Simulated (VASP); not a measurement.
# Ni (Fm-3m) in VASP: further runs

Ni is run at these levels: PBE; tasks: single point.

All numbers are computed with VASP 6.6.1; they aren't measurements. Logs are shortened: lines on timing, memory, paths and dates and some standing lists are left out, and cuts for length are marked.

## (1) The cell of the first run

Symmetry: Fm-3m, No. 225, cubic system. Conventional cell: a = 3.514 Å, b = 3.514 Å, c = 3.514 Å, α = 90.00°, β = 90.00°, γ = 90.00°. Ni (site symmetry m-3m) has 12 Ni at 2.49 Å within 3.3 Å.

## (2) Single point, PBE

The input, INCAR:

```
  ALGO = Normal
  EDIFF = 1E-6
  ENCUT = 600
  GGA = PE
  GGA_COMPAT = F
  ISIF = 2
  ISMEAR = -1
  LASPH = T
  LCHARG = T
  LELF = T
  LREAL = F
  LVHAR = T
  LWAVE = F
  NBANDS = 11
  NELM = 120
  PREC = Accurate
  SIGMA = 0.1
```

The input, KPOINTS:

```
k-points
0
Gamma
  5 5 5
```

The input, POSCAR:

```
Ni
1.0
    0.0000000000      1.7572466680      1.7572466680
    1.7572466680      0.0000000000      1.7572466680
    1.7572466680      1.7572466680      0.0000000000
Ni
1
Direct
    0.0000000000      0.0000000000      0.0000000000
```

Potentials or basis: VASP PAW PBE potentials, release 64 (Ni).

On the command line:

```
$ cat potpaw_PBE.64/Ni/POTCAR > POTCAR
$ mpirun -np 1 vasp_std > vasp.out
```

OUTCAR:

```text
EDIFF = 1E-6
   ENCUT = 600
   GGA = PE
   ISIF = 2
   ISMEAR = -1
   LASPH = T
   LREAL = F
   NELM = 120
   PREC = Accurate

 ion  position               nearest neighbor table
   1  0.000  0.000  0.000-

  LATTYP: Found a face centered cubic cell.
 ALAT       =     3.5144933360

  Lattice vectors:

 A1 = (   0.0000000000,   1.7572466680,   1.7572466680)
 A2 = (   1.7572466680,   0.0000000000,   1.7572466680)
 A3 = (   1.7572466680,   1.7572466680,   0.0000000000)

Analysis of symmetry for initial positions (statically):
=====================================================================
 Subroutine PRICEL returns:
 Original cell was already a primitive cell.

 Routine SETGRP: Setting up the symmetry group for a
 face centered cubic supercell.

 Subroutine GETGRP returns: Found 48 space group operations
 (whereof 48 operations were pure point group operations)
 out of a pool of 48 trial point group operations.

The static configuration has the point symmetry O_h .

Analysis of symmetry for dynamics (positions and initial velocities):
=====================================================================
 Subroutine PRICEL returns:
 Original cell was already a primitive cell.

 Routine SETGRP: Setting up the symmetry group for a
 face centered cubic supercell.

 Subroutine GETGRP returns: Found 48 space group operations
 (whereof 48 operations were pure point group operations)
 out of a pool of 48 trial point group operations.

The dynamic configuration has the point symmetry O_h .

 Subroutine INISYM returns: Found 48 space group operations
 (whereof 48 operations are pure point group operations),
 and found     1 'primitive' translations

----------------------------------------------------------------------------------------

                                     Primitive cell

  volume of cell :      10.8525

  direct lattice vectors                    reciprocal lattice vectors
     0.000000000  1.757246668  1.757246668    -0.284536035  0.284536035  0.284536035
     1.757246668  0.000000000  1.757246668     0.284536035 -0.284536035  0.284536035
     1.757246668  1.757246668  0.000000000     0.284536035  0.284536035 -0.284536035

  length of vectors
     2.485122070  2.485122070  2.485122070     0.492830870  0.492830870  0.492830870

  position of ions in fractional coordinates (direct lattice)
     0.000000000  0.000000000  0.000000000

  ion indices of the primitive-cell ions
   primitive index   ion index
                 1           1

----------------------------------------------------------------------------------------

 KPOINTS: k-points

Automatic generation of k-mesh.
 Grid dimensions read from file:
 generate k-points for:    5    5    5

 Generating k-lattice:

  Cartesian coordinates                     Fractional coordinates (reciprocal lattice)
    -0.056907207  0.056907207  0.056907207     0.200000000  0.000000000  0.000000000
     0.056907207 -0.056907207  0.056907207     0.000000000  0.200000000  0.000000000
     0.056907207  0.056907207 -0.056907207     0.000000000  0.000000000  0.200000000

  Length of vectors
     0.098566174  0.098566174  0.098566174

  Shift w.r.t. Gamma in fractional coordinates (k-lattice)
     0.000000000  0.000000000  0.000000000

 Subroutine IBZKPT returns following result:
 ===========================================

 Found     10 irreducible k-points:

 Following reciprocal coordinates:
            Coordinates               Weight
  0.000000  0.000000  0.000000      1.000000
  0.200000  0.000000  0.000000      8.000000
  0.400000  0.000000  0.000000      8.000000
  0.200000  0.200000  0.000000      6.000000
  0.400000  0.200000  0.000000     24.000000
 -0.400000  0.200000  0.000000     24.000000
 -0.200000  0.200000  0.000000     12.000000
  0.400000  0.400000  0.000000      6.000000
 -0.400000  0.400000  0.000000     12.000000
 -0.400000  0.400000  0.200000     24.000000
   k-points           NKPTS =     10   k-points in BZ     NKDIM =     10   number of bands    NBANDS=     11
   number of dos      NEDOS =    301   number of ions     NIONS =      1
   total plane-waves  NPLWV =   8000
   dimension x,y,z NGX =    20 NGY =   20 NGZ =   20
   dimension x,y,z NGXF=    40 NGYF=   40 NGZF=   40
   ions per type =               1
   NGX,Y,Z   is equivalent  to a cutoff of  13.38, 13.38, 13.38 a.u.
   NGXF,Y,Z  is equivalent  to a cutoff of  26.76, 26.76, 26.76 a.u.
 SYSTEM =  unknown system
   PREC   = accura    normal or accurate (medium, high low for compatibility)
   ISTART =      0    job   : 0-new  1-cont  2-samecut
   ICHARG =      2    charge: 1-file 2-atom 10-const
   ISPIN  =      1    spin polarized calculation?
   LNONCOLLINEAR =      F non collinear calculations
   LSORBIT =      F    spin-orbit coupling
   LASPH  =      T    aspherical Exc in radial PAW
   ENCUT  =  600.0 eV  44.10 Ry    6.64 a.u.   4.96  4.96  4.96*2*pi/ulx,y,z
   NELM   =    120;   NELMIN=  2; NELMDL= -5     # of ELM steps
   EDIFF  = 0.1E-05   stopping-criterion for ELM
   LREAL  =      F    real-space projection
   EDIFFG = 0.1E-04   stopping-criterion for IOM
   NSW    =      0    number of steps for IOM
   IBRION =     -1    ionic relax: 0-MD 1-quasi-New 2-CG
   NFREE  =      0    steps in history (QN), initial steepest desc. (CG)
   ISIF   =      2    stress and relaxation
   ISYM   =      2    0-nonsym 1-usesym 2-fastsym
   POTIM  = 0.5000    time-step for ionic-motion
   TEBEG  =    0.0;   TEEND  =   0.0 temperature during run
   PSTRESS=    0.0 pullay stress
   NELECT =      10.0000    total number of electrons
   NUPDOWN=      -1.0000    fix difference up-down
   EMIN   =  10.00;   EMAX   =-10.00  energy-range for DOS
   EFERMI =   0.00;   METHOD = LEGACY
   ISMEAR =    -1;   SIGMA  =   0.10  broadening in eV -4-tet -1-fermi 0-gaus
   EFERMI_NEDOS =   21; number of points for ismear=-14 and -15
   IALGO  =     38    algorithm
   IMIX   =      4    mixing-type and parameters
     AMIX     =   0.40;   BMIX     =  1.00
     AMIX_MAG =   1.60;   BMIX_MAG =  1.00
  volume/ion in A,a.u.               =      10.85        73.24
  Fermi-wavevector in a.u.,A,eV,Ry     =   1.593060  3.010447 34.529407  2.537840
  Thomas-Fermi vector in A             =   2.691349
   LORBIT       =      0    0 simple, 1 ext, 2 COOP (PROOUT), +10 PAW based schemes
   GGA     = PE    functional components
   LHFCALC =     F    Hartree Fock is set to
   AEXX    =    0.0000 exact exchange contribution
   IVDW    =     0    specifies the selected vdW correction
   LEPSILON=     F    determine dielectric tensor
   LRPA    =     F    only Hartree local field effects (RPA)
 non-spin polarized calculation
  energy-cutoff  :      600.00
  volume of cell :       10.85
 maximum number of plane-waves:       370
   NGX =  9   NGY =  9   NGZ =  9

 number of electron      10.0000009 magnetization

 Free energy of the ion-electron system (eV)
  ---------------------------------------------------
  ext. energy  EPLUGINS =         0.00000000
  ---------------------------------------------------
  free energy    TOTEN  =        -5.37271244 eV

  energy without entropy =       -5.27258160  energy(sigma->0) =       -5.32264702

 E-fermi :   9.3345     XC(G=0): -13.2636

 val. band max:        9.2973564523   @ k =  -0.4000   0.4000   0.0000
 cond. band min:       9.6132302658   @ k =  -0.2000   0.2000   0.0000
 fundamental gap:      0.3158738135
 Fermi energy:         9.3344873572

 k-point     1 :       0.0000    0.0000    0.0000
  band No.  band energies     occupation
      1       0.3686      2.00000
      2       7.4325      2.00000
      3       7.4325      2.00000
      4       7.4325      2.00000
      5       8.5339      1.99933
      6       8.5339      1.99933
      7      33.0724      0.00000
      8      37.0298      0.00000
      9      37.0298      0.00000
     10      37.0298      0.00000
     11      40.0604      0.00000

 k-point     2 :       0.2000    0.0000    0.0000
  band No.  band energies     occupation
      1       1.8676      2.00000
      2       7.1116      2.00000
      3       7.6411      2.00000
      4       7.6411      2.00000
      5       8.5234      1.99940
      6       8.5234      1.99940
      7      26.4661      0.00000
      8      33.6108      0.00000
      9      35.3206      0.00000
     10      35.3206      0.00000
     11      41.1764      0.00000

 k-point     3 :       0.4000    0.0000    0.0000
  band No.  band energies     occupation
      1       4.5648      2.00000
      2       7.4429      2.00000
      3       7.4429      2.00000
      4       8.0018      2.00000
      5       9.1353      1.75983
      6       9.1353      1.75982
      7      17.4161      0.00000
      8      31.8803      0.00000
      9      34.2868      0.00000
     10      34.2868      0.00000
     11      37.6730      0.00000

 k-point     4 :       0.2000    0.2000    0.0000
  band No.  band energies     occupation
      1       2.3406      2.00000
      2       6.7555      2.00000
      3       7.9804      2.00000
      4       8.0033      2.00000
      5       8.0033      2.00000
      6       8.7800      1.99221
      7      30.4366      0.00000
      8      30.4366      0.00000
      9      30.8848      0.00000
     10      31.7361      0.00000
     11      36.9891      0.00000
[... 43 lines left out ...]
 k-point     8 :       0.4000    0.4000    0.0000
  band No.  band energies     occupation
      1       4.9436      2.00000
      2       5.7453      2.00000
      3       9.1901      1.61805
      4       9.2084      1.55823
      5       9.2084      1.55823
      6       9.9188      0.00578
      7      21.7150      0.00000
      8      25.0752      0.00000
      9      25.0752      0.00000
     10      29.4476      0.00000
     11      32.9882      0.00000

 k-point     9 :      -0.4000    0.4000    0.0000
  band No.  band energies     occupation
      1       5.4772      2.00000
      2       5.8896      2.00000
      3       8.0539      1.99999
      4       8.8613      1.98254
      5       9.2974      1.18355
      6      14.3071      0.00000
      7      18.3494      0.00000
      8      19.4281      0.00000
      9      25.8163      0.00000
     10      30.8287      0.00000
     11      38.7976      0.00000

 k-point    10 :      -0.4000    0.4000    0.2000
  band No.  band energies     occupation
      1       5.8855      2.00000
      2       6.3769      2.00000
      3       6.9273      2.00000
      4       8.5556      1.99917
      5       9.2025      1.57825
      6      13.2337      0.00000
      7      19.4908      0.00000
      8      21.1746      0.00000
      9      23.2116      0.00000
     10      37.4565      0.00000
     11      39.0917      0.00000

------------------------ aborting loop because EDIFF is reached ----------------------------------------

  FORCE on cell =-STRESS in cart. coord.  units (eV):
  Direction    XX          YY          ZZ          XY          YZ          ZX
  --------------------------------------------------------------------------------------
  -------------------------------------------------------------------------------------
  Total        0.1611142      0.1611142      0.1611142      0.0000000     -0.0000000      0.0000000
  in kB       23.7857161     23.7857161     23.7857161      0.0000000     -0.0000000      0.0000000
  external PRESSURE =      23.7857161 kB  Pullay stress =       0.0000000 kB

 VOLUME and BASIS-vectors are now :
 -----------------------------------------------------------------------------
  energy-cutoff  :      600.00
  volume of cell :       10.85
      direct lattice vectors                 reciprocal lattice vectors
     0.000000000  1.757246668  1.757246668    -0.284536035  0.284536035  0.284536035
     1.757246668  0.000000000  1.757246668     0.284536035 -0.284536035  0.284536035
     1.757246668  1.757246668  0.000000000     0.284536035  0.284536035 -0.284536035

 POSITION                                       TOTAL-FORCE (eV/Angst)
 -----------------------------------------------------------------------------------
      0.00000      0.00000      0.00000         0.000000      0.000000      0.000000
 -----------------------------------------------------------------------------------
    total drift:                                0.000000      0.000000      0.000000

  FREE ENERGIE OF THE ION-ELECTRON SYSTEM (eV)
  ---------------------------------------------------
  free  energy   TOTEN  =        -5.3727124439 eV

  energy  without entropy=       -5.2725815974  energy(sigma->0) =       -5.32264702
```

Run time: 4.9 s. Hardware: 1 thread of Intel Xeon Platinum 8259CL at 2.50GHz (Skylake/Cascade Lake), shared host; peak memory 0.12 GiB.

Results:

```
Free energy            : -5.3727 eV
Pressure               : 2.4 GPa
Band gap on the k mesh : zero (band 5 reaches 9.30 eV, above the bottom of band 6 at 8.52 eV)
```

Levels at points of the mesh, in eV from the Fermi level:
| k point | band 2 | band 3 | band 4 | band 5 | band 6 | band 7 | band 8 | band 9 |
| --- | --- | --- | --- | --- | --- | --- | --- | --- |
| (0.00, 0.00, 0.00) | -1.90 | -1.90 | -1.90 | -0.80 | -0.80 | 23.74 | 27.70 | 27.70 |

Caveat: the k points lie up to 0.62 Å⁻¹ apart; the run has no spin polarisation.

## (3) Single point, PBE

The input, INCAR:

```
PREC     = Accurate       # precision mode
ENCUT    = 600            # plane-wave cutoff, eV
EDIFF    = 1E-6           # SCF threshold, eV
ISMEAR   = -1             # smearing method
SIGMA    = 0.1            # smearing width, eV
LREAL    = F              # projectors in reciprocal space
LASPH    = T              # aspherical terms in the spheres
NELM     = 120            # most SCF steps
ALGO     = Normal         # electronic algorithm
ISIF     = 2              # what is computed and relaxed
LWAVE    = F              # write WAVECAR
LCHARG   = T              # write CHGCAR
GGA      = PE             # functional
LELF     = T              # ELF
LVHAR    = T            
NBANDS   = 11             # bands
GGA_COMPAT= F
```

The input, KPOINTS:

```
Automatic mesh
0
Gamma
  7 7 7
```

POSCAR is that of step 2.

Potentials or basis: VASP PAW PBE potentials, release 64 (Ni).

On the command line:

```
$ cat potpaw_PBE.64/Ni/POTCAR > POTCAR
$ mpirun -np 1 vasp_std > vasp.out
```

Wall time 5.3 s (1 thread of Intel Xeon Platinum 8259CL at 2.50GHz (Skylake/Cascade Lake), shared host); peak memory 0.12 GiB.

It converged, with:

| Quantity | Value |
| --- | --- |
| Free energy | -5.4725 eV |
| Pressure | -0.2 GPa |
| Band gap on the k mesh | zero (band 5 reaches 9.32 eV, above the bottom of band 6 at 8.43 eV) |

Levels at points of the mesh, in eV from the Fermi level:
| k point | band 1 | band 2 | band 3 | band 4 | band 5 | band 6 | band 7 | band 8 | band 9 | band 10 |
| --- | --- | --- | --- | --- | --- | --- | --- | --- | --- | --- |
| (0.00, 0.00, 0.00) | -8.91 | -1.90 | -1.90 | -1.90 | -0.80 | -0.80 | 23.79 | 27.75 | 27.75 | 27.75 |

Caveat: the k points lie up to 0.44 Å⁻¹ apart; the run has no spin polarisation. Spin polarisation is off, so any magnetic state and its effect on volume and gap are missing.

## (4) Single point, PBE

The input, INCAR:

```
PREC = Accurate
ENCUT = 600
EDIFF = 1E-6
ISMEAR = -1
SIGMA = 0.1
LREAL = False
LASPH = True
NELM = 120
ALGO = Normal
ISIF = 2
LWAVE = False
LCHARG = False
GGA = PE
NBANDS = 11
GGA_COMPAT = False
```

The input, KPOINTS:

```
regular mesh
0
Gamma
  9 9 9
```

POSCAR is that of step 3.

Potentials or basis: VASP PAW PBE potentials, release 64 (Ni).

On the command line:

```
$ cat potpaw_PBE.64/Ni/POTCAR > POTCAR
$ mpirun -np 1 vasp_std > vasp.out
```

OUTCAR:

```text
PREC = Accurate
   ENCUT = 600
   EDIFF = 1E-6
   ISMEAR = -1
   LREAL = False
   LASPH = True
   NELM = 120
   ISIF = 2
   GGA = PE

 ion  position               nearest neighbor table
   1  0.000  0.000  0.000-

  LATTYP: Found a face centered cubic cell.
 ALAT       =     3.5144933360

  Lattice vectors:

 A1 = (   0.0000000000,   1.7572466680,   1.7572466680)
 A2 = (   1.7572466680,   0.0000000000,   1.7572466680)
[... 504 lines left out ...]
      1       4.9314      2.00000
      2       5.5700      2.00000
      3       9.1555      1.32723
      4       9.2951      0.65612
      5       9.2951      0.65612
      6      11.0694      0.00000
      7      19.8391      0.00000
      8      24.5166      0.00000
      9      24.5166      0.00000
     10      29.3038      0.00000
     11      32.8321      0.00000

 [... further k-points ...]
[... 5 lines left out ...]
  --------------------------------------------------------------------------------------
  -------------------------------------------------------------------------------------
  Total       -0.0237699     -0.0237699     -0.0237699      0.0000000      0.0000000      0.0000000
  in kB       -3.5092103     -3.5092103     -3.5092103      0.0000000      0.0000000      0.0000000
  external PRESSURE =      -3.5092103 kB  Pullay stress =       0.0000000 kB

 VOLUME and BASIS-vectors are now :
 -----------------------------------------------------------------------------
  energy-cutoff  :      600.00
  volume of cell :       10.85
      direct lattice vectors                 reciprocal lattice vectors
     0.000000000  1.757246668  1.757246668    -0.284536035  0.284536035  0.284536035
     1.757246668  0.000000000  1.757246668     0.284536035 -0.284536035  0.284536035
     1.757246668  1.757246668  0.000000000     0.284536035  0.284536035 -0.284536035

 POSITION                                       TOTAL-FORCE (eV/Angst)
 -----------------------------------------------------------------------------------
      0.00000      0.00000      0.00000        -0.000000      0.000000     -0.000000
 -----------------------------------------------------------------------------------
    total drift:                                0.000000      0.000000      0.000000

  FREE ENERGIE OF THE ION-ELECTRON SYSTEM (eV)
  ---------------------------------------------------
  free  energy   TOTEN  =        -5.4754065437 eV

  energy  without entropy=       -5.3906824486  energy(sigma->0) =       -5.43304450
```

stdout:

```text
POSCAR found type information on POSCAR Ni
 POSCAR found :  1 types and       1 ions
 scaLAPACK will be used
 LDA part: xc-table for (Slater+PW92), standard interpolation
 POSCAR, INCAR and KPOINTS ok, starting setup
 FFT: planning ... GRIDC
 FFT: planning ... GRID_SOFT
 FFT: planning ... GRID
 WAVECAR not read
 entering main loop
```

It took 9.3 s on 1 thread of Intel Xeon Platinum 8259CL at 2.50GHz (Skylake/Cascade Lake), shared host; peak memory 0.12 GiB.

What came out:

```
Free energy            : -5.4754 eV
Pressure               : -0.4 GPa
Band gap on the k mesh : zero (band 5 reaches 9.33 eV, above the bottom of band 6 at 8.42 eV)
```

Levels at points of the mesh, in eV from the Fermi level:
| k point | band 3 | band 4 | band 5 | band 6 | band 7 | band 8 |
| --- | --- | --- | --- | --- | --- | --- |
| (0.00, 0.00, 0.00) | -1.87 | -1.87 | -0.77 | -0.77 | 23.85 | 27.80 |

Caveat: the run has no spin polarisation.

## (5) The runs side by side

```csv
k mesh,gap on the mesh (eV),pressure (GPa)
5 × 5 × 5,none,2.4
7 × 7 × 7,none,-0.2
9 × 9 × 9,none,-0.4
```

Alike in all rows: task single point; level PBE; potentials or basis VASP PAW PBE potentials, release 64 (Ni); no spin polarisation; cell as given; cutoff (eV) 600; smearing fermi-dirac 0.1 eV.

Caveats: some runs use coarse meshes; the run has no spin polarisation.

Total energies depend on the potentials used, so only differences within one code and one set of settings carry meaning.
